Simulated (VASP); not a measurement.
ZnPb2N2:

```
CELL_PARAMETERS angstrom
3.67365 0.00000 0.00000
-1.83682 3.18147 0.00000
0.00000 0.00000 9.26716
ATOMIC_POSITIONS crystal
Zn 0.00000 0.00000 0.50000
Pb 0.66667 0.33333 0.18693
Pb 0.33333 0.66667 0.81307
N 0.00000 0.00000 0.69832
N 0.00000 0.00000 0.30168
```

```yaml
Program: VASP 6.6.1
Task: relaxation of cell and atoms
Functional: LDA
Potentials_or_basis: VASP PAW LDA potentials, release 64 (Zn, Pb_d, N)
Cutoff: 600 eV
k_mesh: 8 × 8 × 3
Occupations: fermi-dirac, width 0.02 eV
Spin: no spin polarisation
```

At the start: pressure -5.5 GPa; volume 21.66 Å³/atom.

Problem. Where does the relaxation end?

Solution. Over 24 steps the energy falls by 32.8 meV/atom and the volume is 19.57 Å³/atom (-9.7 %); space group P-3m1 (No. 164, to 0.1 Å) before and after.

The path:
```
step  energy change (eV)  largest force (eV/Å)  pressure (GPa)  volume (Å³)
   1              0.0000                0.3854           -5.47       108.31
   2             -0.0589                0.7672            4.22        97.11
   3             -0.1312                0.2505           -0.45       101.62
   4             -0.1492                0.2984           -0.09       100.12
   5             -0.1496                0.3094           -0.05        99.88
   6             -0.1591                0.0572           -0.01        98.98
   7             -0.1591                0.0383           -0.01        98.91
   8             -0.1595                0.0452           -0.03        98.90
   9             -0.1604                0.0864            0.02        98.85
  10             -0.1608                0.1738            0.04        98.75
  11             -0.1609                0.1506            0.08        98.78
  12             -0.1610                0.1439            0.04        98.78
  13             -0.1613                0.1297            0.01        98.78
  14             -0.1618                0.1025           -0.09        98.78
  15             -0.1625                0.0461           -0.23        98.78
  16             -0.1625                0.0587           -0.39        98.77
  17             -0.1627                0.0356           -0.25        98.77
  18             -0.1629                0.0376           -0.24        98.68
  19             -0.1634                0.0472           -0.11        98.40
  20             -0.1635                0.0670            0.16        97.83
  21             -0.1636                0.0627            0.13        98.00
  22             -0.1638                0.0343            0.07        97.91
  23             -0.1639                0.0002            0.07        97.81
  24             -0.1639                0.0092            0.06        97.83
```

Final structure:
```yaml
crystal:
  lattice:
    - [3.55713, 0.00000, 0.00000]
    - [-1.77856, 3.08056, 0.00000]
    - [0.00000, 0.00000, 8.92777]
  atoms:
    - { symbol: Zn, position: [0.00000, 0.00000, 0.50000] }
    - { symbol: Pb, position: [0.66667, 0.33333, 0.17941] }
    - { symbol: Pb, position: [0.33333, 0.66667, 0.82059] }
    - { symbol: N, position: [0.00000, 0.00000, 0.70141] }
    - { symbol: N, position: [0.00000, 0.00000, 0.29859] }
```

A run of the LDA cell relaxation behind this (5 atoms in its input) took 15 min on one MPI rank of Intel Xeon 6975P-C (Granite Rapids). Launch command: `mpirun -np 1 vasp_std > vasp.out`. The host was shared, so the time is rough.
